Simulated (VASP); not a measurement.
# BN (F-43m) in VASP: G0W0 quasiparticle levels with PBE

Aim: the G0W0 quasiparticle levels of BN with PBE.

Program: VASP 6.6.1. These are calculated values, not measurements. Logs are shortened: lines on timing, memory, paths and dates and some standing lists are left out, and cuts for length are marked.

### Step 1. The cell of the first run

It takes space group F-43m (No. 216, cubic). The conventional cell has a = 3.610 Å, b = 3.610 Å, c = 3.610 Å, α = 90.00°, β = 90.00°, γ = 90.00°. Within 2.1 Å of B (site symmetry -43m) lie 4 N at 1.56 Å. Within 2.1 Å of N (site symmetry -43m) lie 4 B at 1.56 Å.

### Step 2. G0W0 quasiparticle levels, PBE

File POSCAR:

```
BN
1.0
    0.0000000000      1.8048245478      1.8048245478
    1.8048245478      0.0000000000      1.8048245478
    1.8048245478      1.8048245478      0.0000000000
B N
1 1
Direct
    0.0000000000      0.0000000000      0.0000000000
    0.2500000000      0.2500000000      0.2500000000
```

File INCAR.step1:

```
SYSTEM = BN
PREC = Accurate
ENCUT = 500
EDIFF = 1E-8
ISMEAR = 0
SIGMA = 0.01
LREAL = .FALSE.
LASPH = .TRUE.
NELM = 60
ALGO = Normal
LWAVE = .TRUE.
LCHARG = .FALSE.
GGA = PE
```

File INCAR.step2:

```
SYSTEM = BN
PREC = Accurate
ENCUT = 500
EDIFF = 1E-8
ISMEAR = 0
SIGMA = 0.01
LREAL = .FALSE.
LASPH = .TRUE.
NELM = 1
ALGO = Exact
LWAVE = .TRUE.
LCHARG = .FALSE.
GGA = PE
NBANDS = 53
LOPTICS = .TRUE.
ISTART = 1
```

File INCAR.step3:

```
SYSTEM = BN
PREC = Accurate
ENCUT = 500
EDIFF = 1E-8
ISMEAR = 0
SIGMA = 0.01
LREAL = .FALSE.
LASPH = .TRUE.
ALGO = EVGW0
LWAVE = .FALSE.
LCHARG = .FALSE.
GGA = PE
NELMGW = 1
NBANDS = 53
ENCUTGW = 150.0
NOMEGA = 48
PRECFOCK = Fast
ISTART = 1
NBANDSGW = 12
```

File KPOINTS:

```
Automatic mesh
0
G
  8 8 8
  0 0 0
```

Potentials or basis: VASP PAW PBE potentials, release 64 (B_GW, N_GW).

On the command line:

```
> cat potpaw_PBE.64/B_GW/POTCAR potpaw_PBE.64/N_GW/POTCAR > POTCAR
> cp INCAR.step1 INCAR
> mpirun -np 1 vasp_std > vasp.out
> cp INCAR.step2 INCAR
> mpirun -np 1 vasp_std > vasp.out
> cp INCAR.step3 INCAR
> mpirun -np 1 vasp_std > vasp.out
```

OUTCAR:

```text
SYSTEM = BN
   PREC = Accurate
   ENCUT = 500
   EDIFF = 1E-8
   ISMEAR = 0
   LREAL = .FALSE.
   LASPH = .TRUE.
   GGA = PE
   NELMGW = 1
   ENCUTGW = 150.0
   PRECFOCK = Fast
   ISTART = 1

 ion  position               nearest neighbor table
   1  0.000  0.000  0.000-   2 1.56   2 1.56   2 1.56   2 1.56
   2  0.250  0.250  0.250-   1 1.56   1 1.56   1 1.56   1 1.56

  LATTYP: Found a face centered cubic cell.
 ALAT       =     3.6096490956

  Lattice vectors:

 A1 = (   0.0000000000,   1.8048245478,   1.8048245478)
 A2 = (   1.8048245478,   0.0000000000,   1.8048245478)
 A3 = (   1.8048245478,   1.8048245478,   0.0000000000)

Analysis of symmetry for initial positions (statically):
=====================================================================
 Subroutine PRICEL returns:
 Original cell was already a primitive cell.

 Routine SETGRP: Setting up the symmetry group for a
 face centered cubic supercell.

 Subroutine GETGRP returns: Found 24 space group operations
 (whereof 24 operations were pure point group operations)
 out of a pool of 48 trial point group operations.

The static configuration has the point symmetry T_d .

Analysis of symmetry for dynamics (positions and initial velocities):
=====================================================================
 Subroutine PRICEL returns:
 Original cell was already a primitive cell.

 Routine SETGRP: Setting up the symmetry group for a
 face centered cubic supercell.

 Subroutine GETGRP returns: Found 24 space group operations
 (whereof 24 operations were pure point group operations)
 out of a pool of 48 trial point group operations.

The dynamic configuration has the point symmetry T_d .

 Subroutine INISYM returns: Found 24 space group operations
 (whereof 24 operations are pure point group operations),
 and found     1 'primitive' translations

----------------------------------------------------------------------------------------

                                     Primitive cell

  volume of cell :      11.7580

  direct lattice vectors                    reciprocal lattice vectors
     0.000000000  1.804824548  1.804824548    -0.277035239  0.277035239  0.277035239
     1.804824548  0.000000000  1.804824548     0.277035239 -0.277035239  0.277035239
     1.804824548  1.804824548  0.000000000     0.277035239  0.277035239 -0.277035239

  length of vectors
     2.552407353  2.552407353  2.552407353     0.479839109  0.479839109  0.479839109

  position of ions in fractional coordinates (direct lattice)
     0.000000000  0.000000000  0.000000000
     0.250000000  0.250000000  0.250000000

  ion indices of the primitive-cell ions
   primitive index   ion index
                 1           1
                 2           2

----------------------------------------------------------------------------------------

 KPOINTS: Automatic mesh

Automatic generation of k-mesh.
 Grid dimensions read from file:
 generate k-points for:    8    8    8

 Generating k-lattice:

  Cartesian coordinates                     Fractional coordinates (reciprocal lattice)
    -0.034629405  0.034629405  0.034629405     0.125000000  0.000000000  0.000000000
     0.034629405 -0.034629405  0.034629405     0.000000000  0.125000000  0.000000000
     0.034629405  0.034629405 -0.034629405     0.000000000  0.000000000  0.125000000

  Length of vectors
     0.059979889  0.059979889  0.059979889

  Shift w.r.t. Gamma in fractional coordinates (k-lattice)
     0.000000000  0.000000000  0.000000000

 Subroutine IBZKPT returns following result:
 ===========================================

 Found     29 irreducible k-points:

 Following reciprocal coordinates:
            Coordinates               Weight
  0.000000  0.000000  0.000000      1.000000
  0.125000  0.000000  0.000000      8.000000
  0.250000  0.000000  0.000000      8.000000
  0.375000  0.000000  0.000000      8.000000
  0.500000  0.000000  0.000000      4.000000
  0.125000  0.125000  0.000000      6.000000
[... 16 lines left out ...]
  0.500000  0.250000  0.125000     48.000000
 -0.375000  0.250000  0.125000     24.000000
 [... further k-points ...]
   k-points           NKPTS =     29   k-points in BZ     NKDIM =    512   number of bands    NBANDS=     53
   number of dos      NEDOS =    301   number of ions     NIONS =      2
   total plane-waves  NPLWV =   8000
   dimension x,y,z NGX =    20 NGY =   20 NGZ =   20
   dimension x,y,z NGXF=    40 NGYF=   40 NGZF=   40
   ions per type =               1   1
   NGX,Y,Z   is equivalent  to a cutoff of  13.03, 13.03, 13.03 a.u.
   NGXF,Y,Z  is equivalent  to a cutoff of  26.05, 26.05, 26.05 a.u.
 SYSTEM =  BN
   PREC   = accura    normal or accurate (medium, high low for compatibility)
   ISTART =      1    job   : 0-new  1-cont  2-samecut
   ICHARG =      0    charge: 1-file 2-atom 10-const
   ISPIN  =      1    spin polarized calculation?
   LNONCOLLINEAR =      F non collinear calculations
   LSORBIT =      F    spin-orbit coupling
   LASPH  =      T    aspherical Exc in radial PAW
   ENCUT  =  500.0 eV  36.75 Ry    6.06 a.u.   4.65  4.65  4.65*2*pi/ulx,y,z
   NELM   =     60;   NELMIN=  2; NELMDL=  0     # of ELM steps
   EDIFF  = 0.1E-07   stopping-criterion for ELM
   LREAL  =      F    real-space projection
   EDIFFG = 0.1E-06   stopping-criterion for IOM
   NSW    =      0    number of steps for IOM
   IBRION =     -1    ionic relax: 0-MD 1-quasi-New 2-CG
   NFREE  =      0    steps in history (QN), initial steepest desc. (CG)
   ISIF   =      0    stress and relaxation
   ISYM   =      3    0-nonsym 1-usesym 2-fastsym
   POTIM  = 0.5000    time-step for ionic-motion
   TEBEG  =    0.0;   TEEND  =   0.0 temperature during run
   PSTRESS=    0.0 pullay stress
   NELECT =       8.0000    total number of electrons
   NUPDOWN=      -1.0000    fix difference up-down
   EMIN   =  10.00;   EMAX   =-10.00  energy-range for DOS
   EFERMI =   0.00;   METHOD = LEGACY
   ISMEAR =     0;   SIGMA  =   0.01  broadening in eV -4-tet -1-fermi 0-gaus
   EFERMI_NEDOS =   21; number of points for ismear=-14 and -15
   IALGO  =     38    algorithm
   IMIX   =      4    mixing-type and parameters
     AMIX     =   0.40;   BMIX     =  1.00
     AMIX_MAG =   1.60;   BMIX_MAG =  1.00
  volume/ion in A,a.u.               =       5.88        39.67
  Fermi-wavevector in a.u.,A,eV,Ry     =   1.439881  2.720980 28.208366  2.073256
  Thomas-Fermi vector in A             =   2.558687
   LORBIT       =      0    0 simple, 1 ext, 2 COOP (PROOUT), +10 PAW based schemes
   GGA     = PE    functional components
   LHFCALC =     T    Hartree Fock is set to
   PRECFOCK=fast      Normal, Fast or Accurate (Low or Medium for compatibility)
   ENCUT4O =  -1.0   cutoff for four orbital integrals eV
   NKREDX  =     1    reduce k-point grid by
   NKREDY  =     1    reduce k-point grid by
   NKREDZ  =     1    reduce k-point grid by
   AEXX    =    1.0000 exact exchange contribution
   HFSCREEN=    0.0000 screening length (either q_TF or 0.3 A-1)
   HFSCREENC=   0.0000 screening length for correlation (either q_TF or 0.3 A-1)
   ENCUTFOCK=  -1.0 apply spherical cutoff to Coloumb kernel
   IVDW    =     0    specifies the selected vdW correction
   LEPSILON=     F    determine dielectric tensor
   LRPA    =     F    only Hartree local field effects (RPA)
   LRPAFORCE           =     F    calculate RPA forces
   ENCUTGW             = 150.0    cutoff for response function in eV
   ENCUTGWSOFT         = 120.0    soft cutoff for Coulomb kernel in GW response function in eV
   ENCUTLF             =  -1.0    cutoff for local field effects
   NELMGW              =     1    number of iterations in solving QP/BSE equation
   NELMHF              =     1    number of iterations in the inner HF iteration
   NKREDLFX            =     1    NKREDLFY  =   1   NKREDLFZ  =   1
 non-spin polarized calculation
 Gauss-broadening in eV      SIGMA  =   0.01
  energy-cutoff  :      500.00
  volume of cell :       11.76
 maximum number of plane-waves:       308
  NGX = 12; NGY = 12; NGZ = 12
   NGX =  9   NGY =  9   NGZ =  9
 maximum number of plane-waves:        59

 QP shifts <psi_nk| G(iteration)W_0 |psi_nk>: iteration 1
 for sc-GW calculations column KS-energies equals QP-energies in previous step
 and V_xc(KS)=  KS-energies - (<T + V_ion + V_H > + <T+V_H+V_ion>^1  + <V_x>^1)

 k-point   1 :       0.0000    0.0000    0.0000
  band No.  KS-energies  QP-energies   sigma(KS)   V_xc(KS)     V^pw_x(r,r')   Z            occupation Imag(sigma)

      1     -12.7680     -14.7589     -18.0516     -15.4976     -26.5183       0.7795       2.0000       1.4750
      2       7.5144       6.7600     -19.2144     -18.2997     -21.8626       0.8248       2.0000       0.0885
      3       7.5144       6.7600     -19.2144     -18.2997     -21.8626       0.8248       2.0000       0.0885
      4       7.5144       6.7600     -19.2144     -18.2997     -21.8626       0.8248       2.0000       0.0885
      5      16.3580      17.7256     -12.1601     -13.8011      -7.0486       0.8334       0.0000      -0.1118
      6      16.3580      17.7256     -12.1601     -13.8011      -7.0486       0.8334       0.0000      -0.1118
      7      16.3580      17.7256     -12.1601     -13.8011      -7.0486       0.8334       0.0000      -0.1118
      8      17.9345      19.1429     -13.9613     -15.4449      -8.4088       0.8145       0.0000      -0.1384
      9      32.3454      32.8767     -10.7899     -11.4581      -3.3148       0.7952       0.0000      -0.6162
     10      35.3490      36.6190     -11.8271     -13.3427      -5.4698       0.8380       0.0000      -0.5838
     11      35.3490      36.6190     -11.8271     -13.3427      -5.4698       0.8380       0.0000      -0.5838
     12      35.9532      36.6083     -10.3152     -11.1080      -3.0557       0.8262       0.0000      -1.0025

 k-point   2 :       0.1250    0.0000    0.0000
  band No.  KS-energies  QP-energies   sigma(KS)   V_xc(KS)     V^pw_x(r,r')   Z            occupation Imag(sigma)
[... 353 lines left out ...]
      1      -7.8248      -9.4193     -19.2107     -17.0980     -26.7785       0.7547       2.0000       0.8085
      2      -2.2220      -3.8167     -16.7848     -14.7281     -21.5958       0.7754       2.0000       0.2527
      3       2.6697       1.3831     -17.9942     -16.3969     -21.6720       0.8055       2.0000       0.1364
      4       4.0463       2.9329     -17.9933     -16.6250     -21.2489       0.8136       2.0000       0.1149
      5      17.1281      18.2911     -12.3921     -13.7897      -7.2808       0.8322       0.0000      -0.1197
      6      18.7374      20.0287     -12.6258     -14.1929      -7.0151       0.8239       0.0000      -0.1390
      7      21.9514      23.6348     -13.8696     -15.9849      -7.4661       0.7958       0.0000      -0.1956
      8      23.3539      25.0366     -13.7067     -15.8436      -6.9259       0.7875       0.0000      -0.2372
      9      27.0318      28.1601     -11.5502     -12.9495      -4.9915       0.8063       0.0000      -0.2858
     10      33.4472      34.8502     -12.3163     -14.0697      -4.6314       0.8002       0.0000      -0.7461
     11      35.0912      36.3167     -11.7286     -13.2403      -4.1454       0.8106       0.0000      -0.8434
     12      38.2091      39.0794     -10.6380     -11.6853      -3.4925       0.8310       0.0000      -0.9732

 [... further k-points ...]
```

It took 6.2 min on 1 thread of Intel Xeon 8259CL, shared host; peak memory 0.42 GiB.

Results:

* Quasiparticle gap: 5.96 eV
* Least direct quasiparticle gap: 10.97 eV
* Band gap of the starting levels on the mesh: 4.47 eV
* Least direct gap of the starting levels on the mesh: 8.84 eV

Caveat: the k points lie up to 0.38 Å⁻¹ apart; bands, screening cutoff and mesh are small and nothing is extrapolated, so the quasiparticle values aren't converged.
